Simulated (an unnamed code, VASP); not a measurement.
Two plane-wave programs on Si

```
CELL_PARAMETERS angstrom
10.86000 0.00000 0.00000
0.00000 10.86000 0.00000
0.00000 0.00000 10.86000
ATOMIC_POSITIONS crystal
Si 0.49957 0.00010 0.99914
Si 0.62374 0.12324 0.12565
Si 0.74959 0.25013 0.99984
Si 0.87478 0.37447 0.12452
Si 0.75032 0.00005 0.24982
Si 0.87492 0.12480 0.37445
Si 0.00036 0.99938 0.99991
Si 0.12627 0.12607 0.12580
Si 0.25038 0.24932 0.99923
Si 0.37361 0.37354 0.12568
Si 0.50039 0.49942 0.99986
Si 0.62488 0.62452 0.12452
Si 0.75028 0.74947 0.99925
Si 0.87514 0.87497 0.12450
Si 0.25016 0.99974 0.24987
Si 0.49974 0.24938 0.24979
Si 0.62375 0.37346 0.37604
Si 0.74945 0.49913 0.24892
Si 0.87492 0.62478 0.37419
Si 0.49949 0.00003 0.49914
Si 0.62368 0.12611 0.62317
Si 0.75038 0.24934 0.49914
Si 0.87509 0.37463 0.62419
Si 0.74941 0.99907 0.74900
Si 0.87496 0.12477 0.87424
Si 0.99974 0.49991 0.99929
Si 0.12515 0.62481 0.12457
Si 0.24947 0.75004 0.99988
Si 0.37631 0.87588 0.12561
Si 0.99961 0.24944 0.24984
Si 0.12636 0.37331 0.37324
Si 0.25031 0.50006 0.24988
Si 0.37495 0.62478 0.37452
Si 0.49962 0.74935 0.24975
Si 0.62357 0.87605 0.37309
Si 0.99942 0.00013 0.49917
Si 0.12623 0.12315 0.62320
Si 0.25044 0.24921 0.49924
Si 0.37648 0.37335 0.62314
Si 0.49959 0.50015 0.49914
Si 0.62484 0.62486 0.62424
Si 0.74949 0.75010 0.49991
Si 0.87469 0.87481 0.62421
Si 0.25020 0.00000 0.75004
Si 0.37492 0.12476 0.87456
Si 0.49965 0.24941 0.74995
Si 0.62480 0.37454 0.87483
Si 0.75008 0.49986 0.74968
Si 0.87499 0.62473 0.87438
Si 0.00047 0.75030 0.24883
Si 0.12603 0.87587 0.37615
Si 0.00032 0.49937 0.49989
Si 0.12509 0.62448 0.62427
Si 0.25027 0.74926 0.49916
Si 0.37336 0.87604 0.62319
Si 0.00047 0.25039 0.74891
Si 0.12519 0.37445 0.87450
Si 0.24939 0.49911 0.74901
Si 0.37498 0.62482 0.87425
Si 0.50058 0.75035 0.74888
Si 0.62482 0.87484 0.87446
Si 0.99978 0.74960 0.74962
Si 0.12501 0.87482 0.87488
```

Alike in both runs: functional LDA; k mesh 1 × 1 × 1; occupations gaussian, width 0.05 eV; no spin polarisation.

The unnamed code relaxed the structure, and its values are those at the end. VASP's run is a single point on that final structure, the one shown.

```csv
,VASP,unnamed code
version,VASP 6.6.1,unnamed code
potentials or method,"VASP PAW LDA potentials, release 64 (Si), cutoff 520 eV","scalar-relativistic, plane waves, PAW"
valence electrons in the cell,252,252
```

The unnamed code gave:

* rms of the force components (eV/Å): 0.003

Problem. What did VASP give for the same quantities?

Solution. rms of the force components (eV/Å): 0.004.

LDA's correlation is that of Perdew and Zunger in VASP and of Perdew and Wang (1992) in the unnamed code.

Run times:

- unnamed code: 14 s of wall time on 4 threads of an Arm Neoverse V2, started by `dft run input.yaml --threads 4 --pin off --max-ram 10240MiB --backend cpu --events-out ev --progress --plain --runs-dir out`.

Each run was timed once on a host shared with other jobs, which can slow it. The unnamed code's time covers its whole relaxation, of 4 steps. The unnamed code was a development build. These times show the scale of the cost.
